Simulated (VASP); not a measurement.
# InSb (F-43m) in VASP: single point with LDA

Aim: the single point of InSb with LDA.

All numbers are computed with VASP 6.6.1; they aren't measurements. Logs are shortened: lines on timing, memory, paths and dates and some standing lists are left out, and cuts for length are marked.

### Step 1. The cell of the first run

It takes space group F-43m (No. 216, cubic). The conventional cell has a = 6.450 Å, b = 6.450 Å, c = 6.450 Å, α = 90.00°, β = 90.00°, γ = 90.00°. In (site symmetry -43m) has 4 Sb at 2.79 Å within 3.7 Å. Sb (site symmetry -43m) has 4 In at 2.79 Å within 3.7 Å.

### Step 2. Single point, LDA

File POSCAR:

```
InSb
1.0
    0.0000000000      3.2250390034      3.2250390034
    3.2250390034      0.0000000000      3.2250390034
    3.2250390034      3.2250390034      0.0000000000
In Sb
1 1
Direct
    0.0000000000      0.0000000000      0.0000000000
    0.2500000000      0.2500000000      0.2500000000
```

File INCAR.step1:

```
SYSTEM = InSb
  ALGO = Normal
  EDIFF = 1E-6
  ENCUT = 400
  GGA_COMPAT = .FALSE.
  ISIF = 2
  ISMEAR = 0
  LASPH = .TRUE.
  LCHARG = .TRUE.
  LORBIT = 11
  LREAL = .FALSE.
  LWAVE = .FALSE.
  NBANDS = 16
  NEDOS = 2001
  NELM = 120
  PREC = Accurate
  SIGMA = 0.1
```

File KPOINTS.step1:

```
k-points
0
G
  12 12 12
  0 0 0
```

File INCAR.step2:

```
SYSTEM = InSb
  ALGO = Normal
  EDIFF = 1E-6
  ENCUT = 400
  GGA_COMPAT = .FALSE.
  ICHARG = 11
  ISIF = 2
  ISMEAR = -5
  LASPH = .TRUE.
  LCHARG = .FALSE.
  LORBIT = 10
  LREAL = .FALSE.
  LWAVE = .FALSE.
  NEDOS = 1001
  NELM = 120
  PREC = Accurate
  SIGMA = 0.1
```

File KPOINTS.step2:

```
k-points
0
G
  18 18 18
  0 0 0
```

Potentials or basis: VASP PAW LDA potentials, release 64 (In_d, Sb).

The run is started by

```
$ cat potpaw_LDA.64/In_d/POTCAR potpaw_LDA.64/Sb/POTCAR > POTCAR
$ cp INCAR.step1 INCAR
$ cp KPOINTS.step1 KPOINTS
$ mpirun -np 1 vasp_std > vasp.out
$ cp INCAR.step2 INCAR
$ cp KPOINTS.step2 KPOINTS
$ mpirun -np 1 vasp_std > vasp.out
```

OUTCAR:

```text
SYSTEM = InSb
   EDIFF = 1E-6
   ENCUT = 400
   ICHARG = 11
   ISIF = 2
   ISMEAR = -5
   LASPH = .TRUE.
   LORBIT = 10
   LREAL = .FALSE.
   NELM = 120
   PREC = Accurate

 ion  position               nearest neighbor table
   1  0.000  0.000  0.000-   2 2.79   2 2.79   2 2.79   2 2.79
   2  0.250  0.250  0.250-   1 2.79   1 2.79   1 2.79   1 2.79

  LATTYP: Found a face centered cubic cell.
 ALAT       =     6.4500780068

  Lattice vectors:

 A1 = (   0.0000000000,   3.2250390034,   3.2250390034)
 A2 = (   3.2250390034,   0.0000000000,   3.2250390034)
 A3 = (   3.2250390034,   3.2250390034,   0.0000000000)

Analysis of symmetry for initial positions (statically):
=====================================================================
 Subroutine PRICEL returns:
 Original cell was already a primitive cell.

 Routine SETGRP: Setting up the symmetry group for a
 face centered cubic supercell.

 Subroutine GETGRP returns: Found 24 space group operations
 (whereof 24 operations were pure point group operations)
 out of a pool of 48 trial point group operations.

The static configuration has the point symmetry T_d .

Analysis of symmetry for dynamics (positions and initial velocities):
=====================================================================
 Subroutine PRICEL returns:
 Original cell was already a primitive cell.

 Routine SETGRP: Setting up the symmetry group for a
 face centered cubic supercell.

 Subroutine GETGRP returns: Found 24 space group operations
 (whereof 24 operations were pure point group operations)
 out of a pool of 48 trial point group operations.

The dynamic configuration has the point symmetry T_d .

 Subroutine INISYM returns: Found 24 space group operations
 (whereof 24 operations are pure point group operations),
 and found     1 'primitive' translations

----------------------------------------------------------------------------------------

                                     Primitive cell

  volume of cell :      67.0865

  direct lattice vectors                    reciprocal lattice vectors
     0.000000000  3.225039003  3.225039003    -0.155036885  0.155036885  0.155036885
     3.225039003  0.000000000  3.225039003     0.155036885 -0.155036885  0.155036885
     3.225039003  3.225039003  0.000000000     0.155036885  0.155036885 -0.155036885

  length of vectors
     4.560893898  4.560893898  4.560893898     0.268531761  0.268531761  0.268531761

  position of ions in fractional coordinates (direct lattice)
     0.000000000  0.000000000  0.000000000
     0.250000000  0.250000000  0.250000000

  ion indices of the primitive-cell ions
   primitive index   ion index
                 1           1
                 2           2

----------------------------------------------------------------------------------------

 KPOINTS: k-points

Automatic generation of k-mesh.
 Grid dimensions read from file:
 generate k-points for:   18   18   18

 Generating k-lattice:

  Cartesian coordinates                     Fractional coordinates (reciprocal lattice)
    -0.008613160  0.008613160  0.008613160     0.055555556  0.000000000  0.000000000
     0.008613160 -0.008613160  0.008613160     0.000000000  0.055555556  0.000000000
     0.008613160  0.008613160 -0.008613160     0.000000000  0.000000000  0.055555556

  Length of vectors
     0.014918431  0.014918431  0.014918431

  Shift w.r.t. Gamma in fractional coordinates (k-lattice)
     0.000000000  0.000000000  0.000000000

 TETIRR: Found    806 inequivalent tetrahedra from    34992

 Subroutine IBZKPT returns following result:
 ===========================================

 Found    195 irreducible k-points:

 Following reciprocal coordinates:
            Coordinates               Weight
  0.000000  0.000000  0.000000      1.000000
  0.055556  0.000000  0.000000      8.000000
  0.111111  0.000000  0.000000      8.000000
  0.166667  0.000000  0.000000      8.000000
  0.222222  0.000000  0.000000      8.000000
  0.277778  0.000000  0.000000      8.000000
[... 16 lines left out ...]
 -0.277778  0.055556  0.000000     24.000000
 -0.222222  0.055556  0.000000     24.000000
 [... further k-points ...]
   k-points           NKPTS =    195   k-points in BZ     NKDIM =    195   number of bands    NBANDS=     13
   number of dos      NEDOS =   1001   number of ions     NIONS =      2
   total plane-waves  NPLWV =  27000
   dimension x,y,z NGX =    30 NGY =   30 NGZ =   30
   dimension x,y,z NGXF=    60 NGYF=   60 NGZF=   60
   ions per type =               1   1
   NGX,Y,Z   is equivalent  to a cutoff of  10.94, 10.94, 10.94 a.u.
   NGXF,Y,Z  is equivalent  to a cutoff of  21.87, 21.87, 21.87 a.u.
 SYSTEM =  InSb
   PREC   = accura    normal or accurate (medium, high low for compatibility)
   ISTART =      0    job   : 0-new  1-cont  2-samecut
   ICHARG =     11    charge: 1-file 2-atom 10-const
   ISPIN  =      1    spin polarized calculation?
   LNONCOLLINEAR =      F non collinear calculations
   LSORBIT =      F    spin-orbit coupling
   LASPH  =      T    aspherical Exc in radial PAW
   ENCUT  =  400.0 eV  29.40 Ry    5.42 a.u.   7.44  7.44  7.44*2*pi/ulx,y,z
   NELM   =    120;   NELMIN=  2; NELMDL=  0     # of ELM steps
   EDIFF  = 0.1E-05   stopping-criterion for ELM
   LREAL  =      F    real-space projection
   EDIFFG = 0.1E-04   stopping-criterion for IOM
   NSW    =      0    number of steps for IOM
   IBRION =     -1    ionic relax: 0-MD 1-quasi-New 2-CG
   NFREE  =      0    steps in history (QN), initial steepest desc. (CG)
   ISIF   =      2    stress and relaxation
   ISYM   =      2    0-nonsym 1-usesym 2-fastsym
   POTIM  = 0.5000    time-step for ionic-motion
   TEBEG  =    0.0;   TEEND  =   0.0 temperature during run
   PSTRESS=    0.0 pullay stress
   NELECT =      18.0000    total number of electrons
   NUPDOWN=      -1.0000    fix difference up-down
   EMIN   =  10.00;   EMAX   =-10.00  energy-range for DOS
   EFERMI =   0.00;   METHOD = LEGACY
   ISMEAR =    -5;   SIGMA  =   0.10  broadening in eV -4-tet -1-fermi 0-gaus
   EFERMI_NEDOS =   21; number of points for ismear=-14 and -15
   IALGO  =     38    algorithm
   IMIX   =      4    mixing-type and parameters
     AMIX     =   0.40;   BMIX     =  1.00
     AMIX_MAG =   1.60;   BMIX_MAG =  1.00
  volume/ion in A,a.u.               =      33.54       226.36
  Fermi-wavevector in a.u.,A,eV,Ry     =   1.055895  1.995352 15.169327  1.114914
  Thomas-Fermi vector in A             =   2.191110
   LORBIT       =     10    0 simple, 1 ext, 2 COOP (PROOUT), +10 PAW based schemes
   GGA     = CA    functional components
   LHFCALC =     F    Hartree Fock is set to
   AEXX    =    0.0000 exact exchange contribution
   IVDW    =     0    specifies the selected vdW correction
   LEPSILON=     F    determine dielectric tensor
   LRPA    =     F    only Hartree local field effects (RPA)
 non-spin polarized calculation
 Fermi weights with tetrahedron method with Bloechl corrections
  energy-cutoff  :      400.00
  volume of cell :       67.09
 maximum number of plane-waves:      1243
 NGX is ok and might be reduce to    30

 number of electron      18.0000016 magnetization

 Free energy of the ion-electron system (eV)
  ---------------------------------------------------
  ext. energy  EPLUGINS =         0.00000000
  ---------------------------------------------------
  free energy    TOTEN  =        -8.21824950 eV

  energy without entropy =       -8.21824950  energy(sigma->0) =       -8.21824950

 E-fermi :   5.0344     XC(G=0):  -9.0488

 val. band max:        5.0325621107   @ k =   0.0000   0.0000   0.0000
 cond. band min:       5.0325623781   @ k =   0.0000   0.0000   0.0000
 fundamental gap:      0.0000002674
 Fermi energy:         5.0343622287

 k-point     1 :       0.0000    0.0000    0.0000
  band No.  band energies     occupation
      1      -9.5544      2.00000
      2      -9.5544      2.00000
      3      -9.5544      2.00000
      4      -9.4615      2.00000
      5      -9.4615      2.00000
      6      -5.8254      2.00000
      7       4.7444      2.00000
      8       5.0326      2.00000
      9       5.0326      2.00000
     10       5.0326      0.00002
     11       7.9424      0.00000
     12       7.9424      0.00000
     13       7.9424      0.00000

 k-point     2 :       0.0556    0.0000    0.0000
  band No.  band energies     occupation
      1      -9.5560      2.00000
      2      -9.5537      2.00000
      3      -9.5537      2.00000
      4      -9.4616      2.00000
      5      -9.4616      2.00000
      6      -5.7965      2.00000
      7       4.1217      2.00000
      8       4.9844      2.00000
      9       4.9844      2.00000
     10       5.5136     -0.00000
     11       7.9888      0.00000
     12       8.0083      0.00000
     13       8.0083      0.00000

 k-point     3 :       0.1111    0.0000    0.0000
  band No.  band energies     occupation
      1      -9.5607      2.00000
      2      -9.5516      2.00000
      3      -9.5516      2.00000
      4      -9.4617      2.00000
      5      -9.4617      2.00000
      6      -5.7106      2.00000
      7       3.3185      2.00000
      8       4.8570      2.00000
      9       4.8570      2.00000
     10       5.8638      0.00000
     11       8.1819      0.00000
     12       8.1819      0.00000
     13       8.2133      0.00000
[... 305 lines left out ...]
 k-point    23 :      -0.2778    0.0556    0.0000
  band No.  band energies     occupation
      1      -9.5899      2.00000
      2      -9.5405      2.00000
      3      -9.5387      2.00000
      4      -9.4627      2.00000
      5      -9.4606      2.00000
      6      -5.0524      2.00000
      7       0.7338      2.00000
      8       3.8976      2.00000
      9       4.3748      2.00000
     10       5.9822      0.00000
     11       8.6908      0.00000
     12       8.8500      0.00000
     13      10.2160      0.00000

 k-point    24 :      -0.2222    0.0556    0.0000
  band No.  band energies     occupation
      1      -9.5811      2.00000
      2      -9.5441      2.00000
      3      -9.5419      2.00000
      4      -9.4630      2.00000
      5      -9.4609      2.00000
      6      -5.2870      2.00000
      7       1.4327      2.00000
      8       4.0568      2.00000
      9       4.5551      2.00000
     10       6.0888      0.00000
     11       8.5435      0.00000
     12       8.7153      0.00000
     13       9.6129      0.00000

 [... further k-points ...]

------------------------ aborting loop because EDIFF is reached ----------------------------------------

  FORCE on cell =-STRESS in cart. coord.  units (eV):
  Direction    XX          YY          ZZ          XY          YZ          ZX
  --------------------------------------------------------------------------------------
  -------------------------------------------------------------------------------------
  Total        0.0339927      0.0339927      0.0339927     -0.0000000      0.0000000     -0.0000000
  in kB        0.8118235      0.8118235      0.8118235     -0.0000000      0.0000000     -0.0000000
  external PRESSURE =       0.8118235 kB  Pullay stress =       0.0000000 kB

 VOLUME and BASIS-vectors are now :
 -----------------------------------------------------------------------------
  energy-cutoff  :      400.00
  volume of cell :       67.09
      direct lattice vectors                 reciprocal lattice vectors
     0.000000000  3.225039003  3.225039003    -0.155036885  0.155036885  0.155036885
     3.225039003  0.000000000  3.225039003     0.155036885 -0.155036885  0.155036885
     3.225039003  3.225039003  0.000000000     0.155036885  0.155036885 -0.155036885

 POSITION                                       TOTAL-FORCE (eV/Angst)
 -----------------------------------------------------------------------------------
      0.00000      0.00000      0.00000         0.000000      0.000000      0.000000
      1.61252      1.61252      1.61252        -0.000000     -0.000000     -0.000000
 -----------------------------------------------------------------------------------
    total drift:                                0.000001      0.000001      0.000000

  FREE ENERGIE OF THE ION-ELECTRON SYSTEM (eV)
  ---------------------------------------------------
  free  energy   TOTEN  =        -8.2182494973 eV

  energy  without entropy=       -8.2182494973  energy(sigma->0) =       -8.21824950

 total charge

# of ion       s       p       d       tot
------------------------------------------
    1        0.887   0.737   9.863  11.487
    2        1.145   1.344   0.022   2.512
--------------------------------------------------
tot          2.032   2.081   9.885  13.998
```

Wall time 85 s (1 thread of Intel Xeon 8481C, shared host); peak memory 0.25 GiB.

Results:

```
Valence electrons inside the program's atomic spheres : In 11.49; Sb 2.51
```

Levels at points of the mesh, in eV from the Fermi level:
| k point | band 5 | band 6 | band 7 | band 8 | band 9 | band 10 | band 11 | band 12 | band 13 |
| --- | --- | --- | --- | --- | --- | --- | --- | --- | --- |
| (0.00, 0.00, 0.00) | -14.50 | -10.86 | -0.29 | 0.00 | 0.00 | 0.00 | 2.91 | 2.91 | 2.91 |
| (0.50, 0.00, 0.00) | -14.49 | -9.46 | -5.74 | -1.04 | -1.04 | 0.44 | 3.77 | 3.77 | 5.93 |
| (0.50, 0.50, 0.00) | -14.49 | -8.83 | -6.04 | -2.32 | -2.32 | 1.23 | 1.24 | 8.12 | 8.12 |

Caveat: spin-orbit coupling is left out, which moves the levels of the heavy elements.
